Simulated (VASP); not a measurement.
# SmBeB4 (F-43m) in VASP: density of states with PBE

Aim: the density of states of SmBeB4 with PBE.

All numbers are computed with VASP 6.6.1; they aren't measurements. Logs are shortened: lines on timing, memory, paths and dates and some standing lists are left out, and cuts for length are marked.

## (1) The cell of the first run

The structure is cubic, space group F-43m (No. 216). The conventional cell has a = 6.425 Å, b = 6.425 Å, c = 6.425 Å, α = 90.00°, β = 90.00°, γ = 90.00°. Within 3.6 Å of Sm (site symmetry -43m) lie 12 B at 2.73 Å and 4 Be at 2.78 Å. Be (site symmetry -43m) has 12 B at 2.63 Å and 4 Sm at 2.78 Å within 3.5 Å. B (site symmetry 3m) has 3 B at 1.77 Å within 2.4 Å.

## (2) Density of states, PBE

Input file POSCAR:

```
SmBeB4
1.0
    0.0000000000      3.2125186411      3.2125186411
    3.2125186411      0.0000000000      3.2125186411
    3.2125186411      3.2125186411      0.0000000000
Sm Be B
1 1 4
Direct
    0.7500000000      0.7500000000      0.7500000000
    0.0000000000      0.0000000000      0.0000000000
    0.3475293210      0.3475293210      0.9574120371
    0.3475293210      0.9574120371      0.3475293210
    0.9574120371      0.3475293210      0.3475293210
    0.3475293210      0.3475293210      0.3475293210
```

Input file INCAR.step1:

```
SYSTEM = SmBeB4
ALGO     = Normal         ! electronic algorithm
EDIFF    = 1E-6           ! SCF threshold, eV
ENCUT    = 520            ! plane-wave cutoff, eV
GGA      = PE             ! functional
ISIF     = 2              ! what is computed and relaxed
ISMEAR   = 0              ! smearing method
LASPH    = .True.         ! aspherical terms in the spheres
LCHARG   = .True.         ! write CHGCAR
LMAXMIX  = 6              ! l up to which the mixer works
LREAL    = .False.        ! projectors in reciprocal space
LWAVE    = .False.        ! write WAVECAR
NBANDS   = 24             ! bands
NELM     = 60             ! most SCF steps
PREC     = Accurate       ! precision mode
SIGMA    = 0.1            ! smearing width, eV
```

Input file KPOINTS.step1:

```
k-points
0
Gamma
  10 10 10
  0 0 0
```

Input file INCAR.step2:

```
SYSTEM = SmBeB4
ALGO     = Normal         ! electronic algorithm
EDIFF    = 1E-6           ! SCF threshold, eV
ENCUT    = 520            ! plane-wave cutoff, eV
GGA      = PE             ! functional
ICHARG   = 11             ! starting density
ISIF     = 2              ! what is computed and relaxed
ISMEAR   = -5             ! smearing method
LASPH    = .True.         ! aspherical terms in the spheres
LCHARG   = .False.        ! write CHGCAR
LMAXMIX  = 6              ! l up to which the mixer works
LORBIT   = 11             ! projections on sites
LREAL    = .False.        ! projectors in reciprocal space
LWAVE    = .False.        ! write WAVECAR
NEDOS    = 2001           ! points of the DOS
NELM     = 60             ! most SCF steps
PREC     = Accurate       ! precision mode
SIGMA    = 0.1            ! smearing width, eV
```

Input file KPOINTS.step2:

```
k-points
0
Gamma
  15 15 15
  0 0 0
```

Potentials or basis: VASP PAW PBE potentials, release 64 (Sm, Be, B).

Started as:

```
$ cat potpaw_PBE.64/Sm/POTCAR potpaw_PBE.64/Be/POTCAR potpaw_PBE.64/B/POTCAR > POTCAR
$ cp INCAR.step1 INCAR
$ cp KPOINTS.step1 KPOINTS
$ mpirun -np 1 vasp_std > vasp.out
$ cp INCAR.step2 INCAR
$ cp KPOINTS.step2 KPOINTS
$ mpirun -np 1 vasp_std > vasp.out
```

OUTCAR:

```text
SYSTEM = SmBeB4
   EDIFF = 1E-6
   ENCUT = 520
   GGA = PE
   ICHARG = 11
   ISIF = 2
   ISMEAR = -5
   LASPH = .True.
   LORBIT = 11
   LREAL = .False.
   NELM = 60
   PREC = Accurate

 ion  position               nearest neighbor table
   1  0.750  0.750  0.750-   3 2.73   4 2.73   5 2.73   6 2.73   6 2.73   6 2.73   4 2.73   5 2.73
                             3 2.73   3 2.73   5 2.73   4 2.73   2 2.78   2 2.78   2 2.78   2 2.78
   2  0.000  0.000  0.000-   1 2.78   1 2.78   1 2.78   1 2.78
   3  0.348  0.348  0.957-   4 1.77   5 1.77   6 1.77   1 2.73   1 2.73   1 2.73
   4  0.348  0.957  0.348-   3 1.77   5 1.77   6 1.77   1 2.73   1 2.73   1 2.73
   5  0.957  0.348  0.348-   3 1.77   4 1.77   6 1.77   1 2.73   1 2.73   1 2.73
   6  0.348  0.348  0.348-   3 1.77   4 1.77   5 1.77   1 2.73   1 2.73   1 2.73

  LATTYP: Found a face centered cubic cell.
 ALAT       =     6.4250372822

  Lattice vectors:

 A1 = (   0.0000000000,   3.2125186411,   3.2125186411)
 A2 = (   3.2125186411,   0.0000000000,   3.2125186411)
 A3 = (   3.2125186411,   3.2125186411,   0.0000000000)

Analysis of symmetry for initial positions (statically):
=====================================================================
 Subroutine PRICEL returns:
 Original cell was already a primitive cell.

 Routine SETGRP: Setting up the symmetry group for a
 face centered cubic supercell.

 Subroutine GETGRP returns: Found 24 space group operations
 (whereof 24 operations were pure point group operations)
 out of a pool of 48 trial point group operations.

The static configuration has the point symmetry T_d .

Analysis of symmetry for dynamics (positions and initial velocities):
=====================================================================
 Subroutine PRICEL returns:
 Original cell was already a primitive cell.

 Routine SETGRP: Setting up the symmetry group for a
 face centered cubic supercell.

 Subroutine GETGRP returns: Found 24 space group operations
 (whereof 24 operations were pure point group operations)
 out of a pool of 48 trial point group operations.

The dynamic configuration has the point symmetry T_d .

 Subroutine INISYM returns: Found 24 space group operations
 (whereof 24 operations are pure point group operations),
 and found     1 'primitive' translations

----------------------------------------------------------------------------------------

                                     Primitive cell

  volume of cell :      66.3082

  direct lattice vectors                    reciprocal lattice vectors
     0.000000000  3.212518641  3.212518641    -0.155641120  0.155641120  0.155641120
     3.212518641  0.000000000  3.212518641     0.155641120 -0.155641120  0.155641120
     3.212518641  3.212518641  0.000000000     0.155641120  0.155641120 -0.155641120

  length of vectors
     4.543187432  4.543187432  4.543187432     0.269578328  0.269578328  0.269578328

  position of ions in fractional coordinates (direct lattice)
     0.750000000  0.750000000  0.750000000
     0.000000000  0.000000000  0.000000000
     0.347529321  0.347529321  0.957412037
     0.347529321  0.957412037  0.347529321
     0.957412037  0.347529321  0.347529321
     0.347529321  0.347529321  0.347529321

  ion indices of the primitive-cell ions
   primitive index   ion index
                 1           1
                 2           2
                 3           3
                 4           4
                 5           5
                 6           6

----------------------------------------------------------------------------------------

 KPOINTS: k-points

Automatic generation of k-mesh.
 Grid dimensions read from file:
 generate k-points for:   15   15   15

 Generating k-lattice:

  Cartesian coordinates                     Fractional coordinates (reciprocal lattice)
    -0.010376075  0.010376075  0.010376075     0.066666667  0.000000000  0.000000000
     0.010376075 -0.010376075  0.010376075     0.000000000  0.066666667  0.000000000
     0.010376075  0.010376075 -0.010376075     0.000000000  0.000000000  0.066666667

  Length of vectors
     0.017971889  0.017971889  0.017971889

  Shift w.r.t. Gamma in fractional coordinates (k-lattice)
     0.000000000  0.000000000  0.000000000

 TETIRR: Found    484 inequivalent tetrahedra from    20250

 Subroutine IBZKPT returns following result:
 ===========================================

 Found    120 irreducible k-points:

 Following reciprocal coordinates:
            Coordinates               Weight
  0.000000  0.000000  0.000000      1.000000
  0.066667  0.000000  0.000000      8.000000
  0.133333  0.000000  0.000000      8.000000
  0.200000  0.000000  0.000000      8.000000
  0.266667  0.000000  0.000000      8.000000
  0.333333  0.000000  0.000000      8.000000
[... 16 lines left out ...]
  0.133333  0.133333  0.000000      6.000000
  0.200000  0.133333  0.000000     24.000000
 [... further k-points ...]
   k-points           NKPTS =    120   k-points in BZ     NKDIM =    120   number of bands    NBANDS=     19
   number of dos      NEDOS =   2001   number of ions     NIONS =      6
   total plane-waves  NPLWV =  46656
   dimension x,y,z NGX =    36 NGY =   36 NGZ =   36
   dimension x,y,z NGXF=    72 NGYF=   72 NGZF=   72
   ions per type =               1   1   4
   NGX,Y,Z   is equivalent  to a cutoff of  13.17, 13.17, 13.17 a.u.
   NGXF,Y,Z  is equivalent  to a cutoff of  26.35, 26.35, 26.35 a.u.
 SYSTEM =  SmBeB4
   PREC   = accura    normal or accurate (medium, high low for compatibility)
   ISTART =      0    job   : 0-new  1-cont  2-samecut
   ICHARG =     11    charge: 1-file 2-atom 10-const
   ISPIN  =      1    spin polarized calculation?
   LNONCOLLINEAR =      F non collinear calculations
   LSORBIT =      F    spin-orbit coupling
   LASPH  =      T    aspherical Exc in radial PAW
   ENCUT  =  520.0 eV  38.22 Ry    6.18 a.u.   8.45  8.45  8.45*2*pi/ulx,y,z
   NELM   =     60;   NELMIN=  2; NELMDL=  0     # of ELM steps
   EDIFF  = 0.1E-05   stopping-criterion for ELM
   LREAL  =      F    real-space projection
   EDIFFG = 0.1E-04   stopping-criterion for IOM
   NSW    =      0    number of steps for IOM
   IBRION =     -1    ionic relax: 0-MD 1-quasi-New 2-CG
   NFREE  =      0    steps in history (QN), initial steepest desc. (CG)
   ISIF   =      2    stress and relaxation
   ISYM   =      2    0-nonsym 1-usesym 2-fastsym
   POTIM  = 0.5000    time-step for ionic-motion
   TEBEG  =    0.0;   TEEND  =   0.0 temperature during run
   PSTRESS=    0.0 pullay stress
   NELECT =      30.0000    total number of electrons
   NUPDOWN=      -1.0000    fix difference up-down
   EMIN   =  10.00;   EMAX   =-10.00  energy-range for DOS
   EFERMI =   0.00;   METHOD = LEGACY
   ISMEAR =    -5;   SIGMA  =   0.10  broadening in eV -4-tet -1-fermi 0-gaus
   EFERMI_NEDOS =   21; number of points for ismear=-14 and -15
   IALGO  =     38    algorithm
   IMIX   =      4    mixing-type and parameters
     AMIX     =   0.40;   BMIX     =  1.00
     AMIX_MAG =   1.60;   BMIX_MAG =  1.00
  volume/ion in A,a.u.               =      11.05        74.58
  Fermi-wavevector in a.u.,A,eV,Ry     =   1.256781  2.374972 21.490380  1.579498
  Thomas-Fermi vector in A             =   2.390472
   LORBIT       =     11    0 simple, 1 ext, 2 COOP (PROOUT), +10 PAW based schemes
   GGA     = PE    functional components
   LHFCALC =     F    Hartree Fock is set to
   AEXX    =    0.0000 exact exchange contribution
   IVDW    =     0    specifies the selected vdW correction
   LEPSILON=     F    determine dielectric tensor
   LRPA    =     F    only Hartree local field effects (RPA)
 non-spin polarized calculation
 Fermi weights with tetrahedron method with Bloechl corrections
  energy-cutoff  :      520.00
  volume of cell :       66.31
 maximum number of plane-waves:      1820
 NGX is ok and might be reduce to    36

 number of electron      30.0000009 magnetization

 Free energy of the ion-electron system (eV)
  ---------------------------------------------------
  ext. energy  EPLUGINS =         0.00000000
  ---------------------------------------------------
  free energy    TOTEN  =       -30.87365193 eV

  energy without entropy =      -30.87365193  energy(sigma->0) =      -30.87365193

 E-fermi :   4.9480     XC(G=0): -11.2958

 val. band max:        4.9478410111   @ k =  -0.4000   0.2000   0.0000
 cond. band min:       4.9452625010   @ k =  -0.3333   0.4000   0.2000
 fundamental gap:     -0.0025785102
 Fermi energy:         4.9480001640

 k-point     1 :       0.0000    0.0000    0.0000
  band No.  band energies     occupation
      1     -33.7860      2.00000
      2     -13.5400      2.00000
      3     -13.5400      2.00000
      4     -13.5400      2.00000
      5      -8.2935      2.00000
      6      -0.7837      2.00000
[... 11 lines left out ...]
     18       5.2277      0.00000
     19       5.2313      0.00000

 k-point     2 :       0.0667    0.0000    0.0000
  band No.  band energies     occupation
      1     -33.7857      2.00000
      2     -13.5551      2.00000
      3     -13.5414      2.00000
      4     -13.5414      2.00000
      5      -8.2589      2.00000
      6      -0.9410      2.00000
[... 11 lines left out ...]
     18       5.2308      0.00000
     19       5.2357      0.00000

 k-point     3 :       0.1333    0.0000    0.0000
  band No.  band energies     occupation
      1     -33.7847      2.00000
      2     -13.5970      2.00000
      3     -13.5453      2.00000
      4     -13.5453      2.00000
      5      -8.1603      2.00000
      6      -1.3157      2.00000
[... 11 lines left out ...]
     18       5.2419      0.00000
     19       5.2478      0.00000

 k-point     4 :       0.2000    0.0000    0.0000
  band No.  band energies     occupation
      1     -33.7833      2.00000
      2     -13.6569      2.00000
      3     -13.5511      2.00000
      4     -13.5511      2.00000
      5      -8.0122      2.00000
      6      -1.7678      2.00000
[... 407 lines left out ...]
     18       5.2393      0.00000
     19       5.2432      0.00000

 k-point    23 :       0.1333    0.1333    0.0000
  band No.  band energies     occupation
      1     -33.7843      2.00000
      2     -13.5940      2.00000
      3     -13.5572      2.00000
      4     -13.5572      2.00000
      5      -8.1290      2.00000
      6      -1.4203      2.00000
[... 11 lines left out ...]
     18       5.2354      0.00000
     19       5.2766      0.00000

 k-point    24 :       0.2000    0.1333    0.0000
  band No.  band energies     occupation
      1     -33.7832      2.00000
      2     -13.6318      2.00000
      3     -13.5657      2.00000
      4     -13.5625      2.00000
      5      -8.0341      2.00000
      6      -1.6882      2.00000
[... 11 lines left out ...]
     18       5.2785      0.00000
     19       5.3211      0.00000

 [... further k-points ...]
[... 5 lines left out ...]
  --------------------------------------------------------------------------------------
  -------------------------------------------------------------------------------------
  Total       -2.4104963     -2.4104963     -2.4104963     -0.0000000     -0.0000000     -0.0000000
  in kB      -58.2438528    -58.2438528    -58.2438528     -0.0000000     -0.0000000     -0.0000000
  external PRESSURE =     -58.2438528 kB  Pullay stress =       0.0000000 kB

 VOLUME and BASIS-vectors are now :
 -----------------------------------------------------------------------------
  energy-cutoff  :      520.00
  volume of cell :       66.31
      direct lattice vectors                 reciprocal lattice vectors
     0.000000000  3.212518641  3.212518641    -0.155641120  0.155641120  0.155641120
     3.212518641  0.000000000  3.212518641     0.155641120 -0.155641120  0.155641120
     3.212518641  3.212518641  0.000000000     0.155641120  0.155641120 -0.155641120

 POSITION                                       TOTAL-FORCE (eV/Angst)
 -----------------------------------------------------------------------------------
      4.81878      4.81878      4.81878         0.000000      0.000000      0.000000
      0.00000      0.00000      0.00000         0.000000      0.000000      0.000000
      4.19215      4.19215      2.23289        -0.116295     -0.116295      0.116295
      4.19215      2.23289      4.19215        -0.116295      0.116295     -0.116295
      2.23289      4.19215      4.19215         0.116295     -0.116295     -0.116295
      2.23289      2.23289      2.23289         0.116295      0.116295      0.116295
 -----------------------------------------------------------------------------------
    total drift:                               -0.000064     -0.000064     -0.000064

  FREE ENERGIE OF THE ION-ELECTRON SYSTEM (eV)
  ---------------------------------------------------
  free  energy   TOTEN  =       -30.8736519273 eV

  energy  without entropy=      -30.8736519273  energy(sigma->0) =      -30.87365193

 total charge

# of ion       s       p       d       f       tot
--------------------------------------------------
    1        2.032   5.612   0.735   5.256  13.635
    2        0.361   0.383   0.000   0.000   0.743
    3        0.693   1.069   0.000   0.000   1.762
    4        0.693   1.069   0.000   0.000   1.762
    5        0.693   1.069   0.000   0.000   1.762
    6        0.693   1.069   0.000   0.000   1.762
--------------------------------------------------
tot          5.165  10.271   0.735   5.256  21.427
```

Run time: 3.1 min. Hardware: 1 thread of Intel Xeon Platinum 8559C (Emerald Rapids), shared host; peak memory 0.34 GiB.

What came out:

```yaml
Valence_electrons_inside_the_program's_atomic_spheres: Sm 13.63; Be 0.74; B 1.76
```

Levels at points of the mesh, in eV from the Fermi level:
```tsv
k point	band 12	band 13	band 14	band 15	band 16	band 17	band 18	band 19
(0.00, 0.00, 0.00)	-2.54	-2.09	-2.09	-0.56	0.27	0.27	0.28	0.28
```

Caveat: spin-orbit coupling is left out, which moves the levels of the heavy elements; without U or exact exchange the f levels are misplaced, which can close gaps and shift moments and volumes; tetrahedron occupations give inexact forces and stress in metals.
